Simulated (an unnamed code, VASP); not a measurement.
This is a calculation of Br for VASP 6.6.1.

File INCAR:

```
PREC = Accurate
ENCUT = 500
EDIFF = 1E-6
ISMEAR = 0
SIGMA = 0.025
LREAL = F
LASPH = T
NELM = 200
ALGO = Normal
ISIF = 2
LWAVE = F
LCHARG = T
LNONCOLLINEAR = T
MAGMOM = 0 0 0.5
LORBIT = 11
GGA = LIBXC
LIBXC1 = GGA_X_PBE_R
LIBXC2 = LDA_C_PW
LVHAR = T
NBANDS = 18
GGA_COMPAT = F
```

Contents of KPOINTS:

```
Automatic mesh
0
Gamma
  10 10 10
```

File POSCAR:

```
Br
1.0
   -1.4234917050      1.4234917050      3.5775173700
    1.4234917050     -1.4234917050      3.5775173700
    1.4234917050      1.4234917050     -3.5775173700
Br
1
Direct
    0.0000000000      0.0000000000      0.0000000000
```

Potentials or basis: VASP PAW PBE potentials, release 64 (Br).

Command:

```console
$ cat potpaw_PBE.64/Br/POTCAR > POTCAR
$ mpirun -np 1 vasp_ncl > vasp.out
```

Problem. Translate it to the unnamed code. Potentials there: all-electron LAPW, point nuclei.

Solution. As run (the cutoff follows the program's own potentials):

The input input.yaml:

```yaml
crystal:
  lattice:
    - [-1.423491705, 1.423491705, 3.57751737]
    - [1.423491705, -1.423491705, 3.57751737]
    - [1.423491705, 1.423491705, -3.57751737]
  atoms:
    - { symbol: Br, position: [0.0, 0.0, 0.0], spin: 0.5, spin_axis: [0.0, 0.0, 1.0] }
kpoints:
  mp_grid: { grid: [10, 10, 10] }
scf:
  occupations: { method: gaussian, width: 0.025 }
hamiltonian:
  xc: { exchange: revpbe, correlation: lda }
  pseudopotentials:
    kind: all_electron
    lapw: { basis_error: 0.002 }
    nuclear_model: point
magnetization:
  noncollinear: true
output:
  forces: true
  stress: true
  eigenvalues: true
```

Potentials or basis: all-electron LAPW, point nuclei.

Run with:

```console
$ dft run input.yaml --threads 1 --pin off --max-ram 2560MiB --backend cpu --events-out ev --progress --plain --runs-dir out
```

Both were run:

|  | VASP | unnamed code | unnamed code less VASP |
| --- | --- | --- | --- |
| gap on the k mesh at the Fermi level (eV) | none | none | - |
| pressure (GPa) | 7.5 | 7.6 | +0.07 |
| traceless stress, the component that is largest in VASP (GPa) | -2.38 | -2.40 | -0.019 |
| net moment per atom (μB) | 0.00 | 0.00 | 0.000 |

VASP's potentials were made for PBE, not for revpbe exchange, lda correlation. A gap of «none» marks a metal or a gap that the smearing closes. The unnamed code ran all-electron here, and VASP with PAW potentials.

Noted on the unnamed code's run: the k mesh is thin for a metal, which can move the energy by tens of meV per atom.

Time and hardware:

- unnamed code: 51 s of wall time on 1 thread of an Arm Neoverse V2, started by `dft run input.yaml --threads 1 --pin off --max-ram 2560MiB --backend cpu --events-out ev --progress --plain --runs-dir out`.

Each time is that of a single run on a host shared with other jobs, which can slow it. A run may also have computed things that aren't shown. The unnamed code was a development build. These times show the scale of the cost.
